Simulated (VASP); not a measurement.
# NiO (P4/mmm) in VASP: relaxation of cell and atoms with PBE

Aim: the relaxation of cell and atoms of NiO with PBE.

All numbers are computed with VASP 6.6.1; they aren't measurements. Logs are shortened: lines on timing, memory, paths and dates and some standing lists are left out, and cuts for length are marked.

### Step 1. The cell of the first run

Symmetry: P4/mmm, No. 123, tetragonal system. Conventional cell: a = 2.688 Å, b = 2.688 Å, c = 3.240 Å, α = 90.00°, β = 90.00°, γ = 90.00°. Ni (site symmetry 4/mmm) has 4 O at 1.90 Å within 2.5 Å. Within 2.5 Å of O (site symmetry 4/mmm) lie 4 Ni at 1.90 Å.

The cell was generated, and may not be a known phase.

### Step 2. Relaxation of cell and atoms, PBE

The input, INCAR:

```
PREC     = Accurate       # precision mode
ENCUT    = 600            # plane-wave cutoff, eV
EDIFF    = 1E-7           # SCF threshold, eV
ISMEAR   = 0              # smearing method
SIGMA    = 0.1            # smearing width, eV
LREAL    = False          # projectors in reciprocal space
LASPH    = True           # aspherical terms in the spheres
NELM     = 100            # most SCF steps
ALGO     = Normal         # electronic algorithm
ISIF     = 3              # what is computed and relaxed
LWAVE    = False          # write WAVECAR
LCHARG   = False          # write CHGCAR
GGA      = PE             # functional
IBRION   = 2              # ionic algorithm
NSW      = 100            # ionic steps
EDIFFG   = -0.01          # ionic threshold
```

The input, KPOINTS:

```
regular mesh
0
Gamma
  20 20 18
```

The input, POSCAR:

```
NiO
1.0
    2.6878338147      0.0000000000      0.0000000000
    0.0000000000      2.6878338147      0.0000000000
    0.0000000000      0.0000000000      3.2395908856
Ni O
1 1
Direct
    0.0000000000      0.0000000000      0.5000000000
    0.5000000000      0.5000000000      0.5000000000
```

Potentials or basis: VASP PAW PBE potentials, release 64 (Ni, O).

On the command line:

```sh
cat potpaw_PBE.64/Ni/POTCAR potpaw_PBE.64/O/POTCAR > POTCAR
mpirun -np 1 vasp_std > vasp.out
```

OUTCAR:

```text
PREC = Accurate
   ENCUT = 600
   EDIFF = 1E-7
   ISMEAR = 0
   LREAL = False
   LASPH = True
   NELM = 100
   ISIF = 3
   GGA = PE
   IBRION = 2
   NSW = 100
   EDIFFG = -0.01

 ion  position               nearest neighbor table
   1  0.000  0.000  0.500-   2 1.90   2 1.90   2 1.90   2 1.90
   2  0.500  0.500  0.500-   1 1.90   1 1.90   1 1.90   1 1.90

  LATTYP: Found a simple tetragonal cell.
 ALAT       =     2.6878338147
 C/A-ratio  =     1.2052794588

  Lattice vectors:

 A1 = (   2.6878338147,   0.0000000000,   0.0000000000)
 A2 = (   0.0000000000,   2.6878338147,   0.0000000000)
 A3 = (   0.0000000000,   0.0000000000,   3.2395908856)

Analysis of symmetry for initial positions (statically):
=====================================================================
 Subroutine PRICEL returns:
 Original cell was already a primitive cell.

 Routine SETGRP: Setting up the symmetry group for a
 simple tetragonal supercell.

 Subroutine GETGRP returns: Found 16 space group operations
 (whereof 16 operations were pure point group operations)
 out of a pool of 16 trial point group operations.

The static configuration has the point symmetry D_4h.

Analysis of symmetry for dynamics (positions and initial velocities):
=====================================================================
 Subroutine PRICEL returns:
 Original cell was already a primitive cell.

 Routine SETGRP: Setting up the symmetry group for a
 simple tetragonal supercell.

 Subroutine GETGRP returns: Found 16 space group operations
 (whereof 16 operations were pure point group operations)
 out of a pool of 16 trial point group operations.

The dynamic configuration has the point symmetry D_4h.

 Subroutine INISYM returns: Found 16 space group operations
 (whereof 16 operations are pure point group operations),
 and found     1 'primitive' translations

----------------------------------------------------------------------------------------

                                     Primitive cell

  volume of cell :      23.4043

  direct lattice vectors                    reciprocal lattice vectors
     2.687833815  0.000000000  0.000000000     0.372046811  0.000000000  0.000000000
     0.000000000  2.687833815  0.000000000     0.000000000  0.372046811  0.000000000
     0.000000000  0.000000000  3.239590886     0.000000000  0.000000000  0.308680952

  length of vectors
     2.687833815  2.687833815  3.239590886     0.372046811  0.372046811  0.308680952

  position of ions in fractional coordinates (direct lattice)
     0.000000000  0.000000000  0.500000000
     0.500000000  0.500000000  0.500000000

  ion indices of the primitive-cell ions
   primitive index   ion index
                 1           1
                 2           2

----------------------------------------------------------------------------------------

 KPOINTS: regular mesh

Automatic generation of k-mesh.
 Grid dimensions read from file:
 generate k-points for:   20   20   18

 Generating k-lattice:

  Cartesian coordinates                     Fractional coordinates (reciprocal lattice)
     0.018602341  0.000000000  0.000000000     0.050000000  0.000000000  0.000000000
     0.000000000  0.018602341  0.000000000     0.000000000  0.050000000  0.000000000
     0.000000000  0.000000000  0.017148942     0.000000000  0.000000000  0.055555556

  Length of vectors
     0.018602341  0.018602341  0.017148942

  Shift w.r.t. Gamma in fractional coordinates (k-lattice)
     0.000000000  0.000000000  0.000000000

 Subroutine IBZKPT returns following result:
 ===========================================

 Found    660 irreducible k-points:

 Following reciprocal coordinates:
            Coordinates               Weight
  0.000000  0.000000  0.000000      1.000000
  0.050000  0.000000  0.000000      4.000000
  0.100000  0.000000  0.000000      4.000000
  0.150000  0.000000  0.000000      4.000000
  0.200000  0.000000  0.000000      4.000000
  0.250000  0.000000  0.000000      4.000000
[... 16 lines left out ...]
  0.150000  0.100000  0.000000      8.000000
  0.200000  0.100000  0.000000      8.000000
 [... further k-points ...]
   k-points           NKPTS =    660   k-points in BZ     NKDIM =    660   number of bands    NBANDS=     12
   number of dos      NEDOS =    301   number of ions     NIONS =      2
   total plane-waves  NPLWV =  16128
   dimension x,y,z NGX =    24 NGY =   24 NGZ =   28
   dimension x,y,z NGXF=    48 NGYF=   48 NGZF=   56
   ions per type =               1   1
   NGX,Y,Z   is equivalent  to a cutoff of  14.84, 14.84, 14.37 a.u.
   NGXF,Y,Z  is equivalent  to a cutoff of  29.69, 29.69, 28.74 a.u.
 SYSTEM =  unknown system
   PREC   = accura    normal or accurate (medium, high low for compatibility)
   ISTART =      0    job   : 0-new  1-cont  2-samecut
   ICHARG =      2    charge: 1-file 2-atom 10-const
   ISPIN  =      1    spin polarized calculation?
   LNONCOLLINEAR =      F non collinear calculations
   LSORBIT =      F    spin-orbit coupling
   LASPH  =      T    aspherical Exc in radial PAW
   ENCUT  =  600.0 eV  44.10 Ry    6.64 a.u.   5.37  5.37  6.47*2*pi/ulx,y,z
   NELM   =    100;   NELMIN=  2; NELMDL= -5     # of ELM steps
   EDIFF  = 0.1E-06   stopping-criterion for ELM
   LREAL  =      F    real-space projection
   EDIFFG = -.1E-01   stopping-criterion for IOM
   NSW    =    100    number of steps for IOM
   IBRION =      2    ionic relax: 0-MD 1-quasi-New 2-CG
   NFREE  =      1    steps in history (QN), initial steepest desc. (CG)
   ISIF   =      3    stress and relaxation
   ISYM   =      2    0-nonsym 1-usesym 2-fastsym
   POTIM  = 0.5000    time-step for ionic-motion
   TEBEG  =    0.0;   TEEND  =   0.0 temperature during run
   PSTRESS=    0.0 pullay stress
   NELECT =      16.0000    total number of electrons
   NUPDOWN=      -1.0000    fix difference up-down
   EMIN   =  10.00;   EMAX   =-10.00  energy-range for DOS
   EFERMI =   0.00;   METHOD = LEGACY
   ISMEAR =     0;   SIGMA  =   0.10  broadening in eV -4-tet -1-fermi 0-gaus
   EFERMI_NEDOS =   21; number of points for ismear=-14 and -15
   IALGO  =     38    algorithm
   IMIX   =      4    mixing-type and parameters
     AMIX     =   0.40;   BMIX     =  1.00
     AMIX_MAG =   1.60;   BMIX_MAG =  1.00
  volume/ion in A,a.u.               =      11.70        78.97
  Fermi-wavevector in a.u.,A,eV,Ry     =   1.442170  2.725306 28.298141  2.079855
  Thomas-Fermi vector in A             =   2.560720
   LORBIT       =      0    0 simple, 1 ext, 2 COOP (PROOUT), +10 PAW based schemes
   GGA     = PE    functional components
   LHFCALC =     F    Hartree Fock is set to
   AEXX    =    0.0000 exact exchange contribution
   IVDW    =     0    specifies the selected vdW correction
   LEPSILON=     F    determine dielectric tensor
   LRPA    =     F    only Hartree local field effects (RPA)
 conjugate gradient relaxation of ions
 non-spin polarized calculation
 Gauss-broadening in eV      SIGMA  =   0.10
  energy-cutoff  :      600.00
  volume of cell :       23.40
 maximum number of plane-waves:       799
 NGX is ok and might be reduce to    24

--------------------------------------- Ionic step        1  -------------------------------------------

 number of electron      15.9999999 magnetization

 Free energy of the ion-electron system (eV)
  ---------------------------------------------------
  ext. energy  EPLUGINS =         0.00000000
  ---------------------------------------------------
  free energy    TOTEN  =       -11.34506446 eV

  energy without entropy =      -11.33089882  energy(sigma->0) =      -11.33798164

------------------------ aborting loop because EDIFF is reached ----------------------------------------

  FORCE on cell =-STRESS in cart. coord.  units (eV):
  Direction    XX          YY          ZZ          XY          YZ          ZX
  --------------------------------------------------------------------------------------
  -------------------------------------------------------------------------------------
  Total        0.0952990      0.0952990     -0.0331040      0.0000000     -0.0000000      0.0000000
  in kB        6.5238469      6.5238469     -2.2661913      0.0000000     -0.0000000      0.0000000
  external PRESSURE =       3.5938342 kB  Pullay stress =       0.0000000 kB
[... 89 lines left out ...]
  FREE ENERGIE OF THE ION-ELECTRON SYSTEM (eV)
  ---------------------------------------------------
  free  energy   TOTEN  =       -11.3451740757 eV

  energy  without entropy=      -11.3308128363  energy(sigma->0) =      -11.33799346

[... ionic steps 4 to 9 ...]

--------------------------------------- Ionic step       10  -------------------------------------------

 number of electron      16.0000002 magnetization

------------------------ aborting loop because EDIFF is reached ----------------------------------------
[... 67 lines left out ...]
--------------------------------------- Ionic step       12  -------------------------------------------

 number of electron      16.0000002 magnetization

 Free energy of the ion-electron system (eV)
  ---------------------------------------------------
  ext. energy  EPLUGINS =         0.00000000
  ---------------------------------------------------
  free energy    TOTEN  =       -11.34559296 eV

  energy without entropy =      -11.33058259  energy(sigma->0) =      -11.33808778

 E-fermi :   4.8397     XC(G=0): -10.9977

 val. band max:        4.8389701621   @ k =   0.4000   0.3500   0.0000
 cond. band min:       4.8409740743   @ k =   0.3500   0.0500   0.3333
 fundamental gap:      0.0020039123
 Fermi energy:         4.8396678657

 k-point     1 :       0.0000    0.0000    0.0000
  band No.  band energies     occupation
      1     -15.2367      2.00000
      2       1.4264      2.00000
      3       1.4264      2.00000
      4       1.4401      2.00000
      5       1.6665      2.00000
      6       2.5168      2.00000
      7       3.1058      2.00000
      8       3.9146      2.00000
      9       3.9146      2.00000
     10       7.3786      0.00000
     11      18.9617      0.00000
     12      19.1662      0.00000
[... 331 lines left out ...]
 k-point    24 :       0.2000    0.1000    0.0000
  band No.  band energies     occupation
      1     -14.8169      2.00000
      2      -1.0863      2.00000
      3      -0.1499      2.00000
      4       1.1498      2.00000
      5       2.8039      2.00000
      6       3.1055      2.00000
      7       3.8380      2.00000
      8       4.5198      1.99999
      9       4.7616      1.73028
     10       9.1688      0.00000
     11      18.0603      0.00000
     12      18.7372      0.00000

 [... further k-points ...]

------------------------ aborting loop because EDIFF is reached ----------------------------------------

  FORCE on cell =-STRESS in cart. coord.  units (eV):
  Direction    XX          YY          ZZ          XY          YZ          ZX
  --------------------------------------------------------------------------------------
  -------------------------------------------------------------------------------------
  Total        0.0022289      0.0022289      0.0000248      0.0000000      0.0000000      0.0000000
  in kB        0.1554067      0.1554067      0.0017280      0.0000000      0.0000000      0.0000000
  external PRESSURE =       0.1041805 kB  Pullay stress =       0.0000000 kB
[... 17 lines left out ...]
  FREE ENERGIE OF THE ION-ELECTRON SYSTEM (eV)
  ---------------------------------------------------
  free  energy   TOTEN  =       -11.3455929648 eV

  energy  without entropy=      -11.3305825919  energy(sigma->0) =      -11.33808778

 reached required accuracy - stopping structural energy minimisation
```

It took 9.1 min on 1 thread of Intel Xeon 8481C, shared host; peak memory 0.4 GiB.

What came out:

- Free energy: -11.3456 eV
- Relaxed volume: 11.49 Å³/atom
- Relaxed cell: a = 2.692 Å, b = 2.692 Å, c = 3.171 Å, α = 90.00°, β = 90.00°, γ = 90.00°
- Space group after relaxing (to 0.1 Å): P4/mmm (No. 123)
- Energy gained by relaxing: 0.3 meV/atom
- Ionic steps: 12
- Pressure after relaxing: 0.0 GPa
- Band gap on the k mesh: zero (bands 8 and 9 overlap by 1.45 eV)

The path:
```
step  energy change (eV)  largest force (eV/Å)  pressure (GPa)  volume (Å³)
   1              0.0000                0.0000            0.36        23.40
   2              0.0000                0.0000           -0.62        23.49
   3             -0.0001                0.0000           -0.10        23.45
   4             -0.0001                0.0000           -0.13        23.45
   5             -0.0001                0.0000           -0.10        23.43
   6             -0.0002                0.0000           -0.09        23.39
   7             -0.0003                0.0000           -0.13        23.32
   8             -0.0005                0.0000           -0.14        23.17
   9             -0.0005                0.0000           -0.13        22.87
  10             -0.0005                0.0000           -0.15        23.00
  11             -0.0002                0.0000            0.90        22.84
  12             -0.0005                0.0000            0.01        22.98
```

Final structure:
```
Ni O
1.0
     2.69214    0.00000    0.00000
     0.00000    2.69214    0.00000
     0.00000    0.00000    3.17060
Ni O
1 1
Direct
  0.00000 0.00000 0.50000
  0.50000 0.50000 0.50000
```

Levels at points of the mesh, in eV from the Fermi level:
```csv
k point,band 6,band 7,band 8,band 9,band 10,band 11
"(0.00, 0.00, 0.00)",-2.32,-1.73,-0.93,-0.93,2.54,14.12
"(0.50, 0.00, 0.00)",-0.84,-0.83,0.43,2.50,7.04,7.95
"(0.50, 0.50, 0.00)",-1.53,-1.30,-0.87,-0.44,6.00,11.58
"(0.00, 0.00, 0.50)",-1.72,-1.09,-1.09,-0.60,5.21,6.76
"(0.50, 0.00, 0.50)",-0.97,0.05,0.24,2.52,3.80,11.56
"(0.50, 0.50, 0.50)",-1.99,-0.86,-0.56,-0.43,8.56,9.78
```

Caveat: the run has no spin polarisation; semilocal functionals often make such compounds metallic where correlation or magnetic order opens a gap, which also shifts bond lengths.
